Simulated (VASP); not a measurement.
A run of VASP 6.6.1 is set up as follows.

File POSCAR:

```
CO2
1.0
    8.5889170000      0.0000000000      0.0000000000
    0.0000000000      8.5889170000      0.0000000000
    0.0000000000      0.0000000000      8.5889170000
C O
12 24
Direct
    0.6459073598      0.8145829767      0.2257688050
    0.3297434525      0.3043017166      0.5896329607
    0.0041760986      0.7836034812      0.8988946924
    0.3836185751      0.0370479924      0.9196639605
    0.9156457810      0.1410780672      0.2979603928
    0.3251776856      0.5900222817      0.1738235276
    0.6935968922      0.4224589054      0.5615498913
   -0.0358316921      0.4259455901      0.0482506655
    0.0704985076      0.6602156743      0.4638830360
    1.0016976041      0.1580008981      0.7301708065
    0.7299468276      0.8977977029      0.6109824048
    0.4105761344      0.6804860090      0.7323561225
    0.5385816042      0.8671344541      0.1623249241
    0.7515011155      0.7618334388      0.2918397167
    0.2766221943      0.3390106368      0.7093566777
    0.3833788768      0.2693909634      0.4709289285
   -0.0704503761      0.8659455843      0.9754602394
    0.0782302877      0.7012931590      0.8211109143
    0.2763380993      0.0306915754      1.0013972395
    0.4901473101      0.0432000117      0.8359520644
    1.0167554484      0.1567839055      0.3860661943
    0.8142450886      0.1260851663      0.2097223172
    0.4392524950      0.5228248304      0.1997954092
    0.2108298297      0.6582620556      0.1492772795
    0.6232727667      0.4270755739      0.6770029904
    0.7633514875      0.4186509018      0.4460414629
    0.0684868650      0.3415063641      0.0654463755
   -0.1399886281      0.5103506585      0.0321463779
    0.0412459277      0.7917950260      0.4708279073
    0.1002574642      0.5284448426      0.4566539785
    1.0786868684      0.0485230598      0.7111189711
    0.9232927589      0.2663405530      0.7488997217
    0.7365342841      0.7773322867      0.6720391814
    0.7225918659      1.0182704513      0.5502883199
    0.4317182951      0.6768705197      0.8654614902
    0.3901312448      0.6862872854      0.5986466530
```

INCAR.step1

```
  ALGO = Normal
  EDIFF = 1E-5
  ENCUT = 1100
  GGA = PE
  GGA_COMPAT = F
  ISMEAR = -1
  LASPH = T
  LCHARG = F
  LREAL = Auto
  LWAVE = T
  NBANDS = 120
  NELM = 120
  PREC = Accurate
  SIGMA = 0.02
```

The input INCAR.step2:

```
  ALGO = Normal
  EDIFF = 1E-6
  ENCUT = 1100
  GGA_COMPAT = F
  ISIF = 2
  ISMEAR = -1
  ISTART = 1
  IVDW = 12
  LASPH = T
  LCHARG = F
  LMIXTAU = T
  LREAL = Auto
  LWAVE = F
  METAGGA = R2SCAN
  NBANDS = 120
  NELM = 120
  PREC = Accurate
  SIGMA = 0.02
  VDW_A1 = 0.49484001
  VDW_A2 = 5.73083694
  VDW_S6 = 1.0
  VDW_S8 = 0.78981345
```

Contents of KPOINTS:

```
k-points
0
Gamma
  1 1 1
```

Potentials or basis: VASP PAW PBE potentials, release 64 (C_h, O_h).

The run is started by

```sh
$ cat potpaw_PBE.64/C_h/POTCAR potpaw_PBE.64/O_h/POTCAR > POTCAR
$ cp INCAR.step1 INCAR
$ mpirun -np 1 vasp_gam > vasp.out
$ cp INCAR.step2 INCAR
$ mpirun -np 1 vasp_gam > vasp.out
```

Question: Predict the largest force.

Answer: 0.301 eV/Å.

Question: Estimate the pressure.

Answer: -0.4 GPa.

Question: What does it give for the band gap on the k mesh?

Answer: 7.35 eV.

Question: Predict the dispersion energy per atom.

Answer: -0.029 eV.

Forces in eV/Å, atoms in the order of the input:
```
C   -0.023  0.009 -0.007
C    0.002 -0.007  0.020
C   -0.004 -0.005 -0.016
C   -0.018  0.003 -0.004
C    0.007 -0.001  0.002
C    0.002  0.011 -0.009
C   -0.004  0.003 -0.012
C   -0.017  0.003  0.012
C    0.000 -0.007  0.009
C    0.000 -0.011 -0.014
C   -0.008 -0.013 -0.016
C    0.013  0.009 -0.014
O    0.261 -0.114  0.097
O   -0.213  0.094 -0.110
O    0.034 -0.025 -0.098
O   -0.037  0.012  0.074
O    0.044 -0.054 -0.039
O   -0.053  0.053  0.061
O    0.193  0.019 -0.128
O   -0.205 -0.019  0.120
O   -0.060 -0.009 -0.065
O    0.093  0.004  0.071
O   -0.094  0.054 -0.004
O    0.088 -0.047  0.031
O    0.053 -0.001 -0.090
O   -0.048 -0.012  0.085
O   -0.069  0.060 -0.017
O    0.067 -0.057  0.004
O    0.021 -0.087 -0.003
O   -0.024  0.099  0.002
O   -0.069  0.100  0.033
O    0.062 -0.077 -0.008
O   -0.002  0.106 -0.041
O    0.021 -0.085  0.062
O   -0.021 -0.010 -0.085
O    0.009  0.003  0.095
```

Caveat: the k points lie up to 0.73 Å⁻¹ apart; the PAW data sets were made with another functional, which shifts forces and pressure a little.

The r2SCAN+D3(BJ) single point behind this (36 atoms in its input) took 16 min of wall time on one MPI rank of Intel Xeon 6975P-C (Granite Rapids). The host was shared with other jobs.
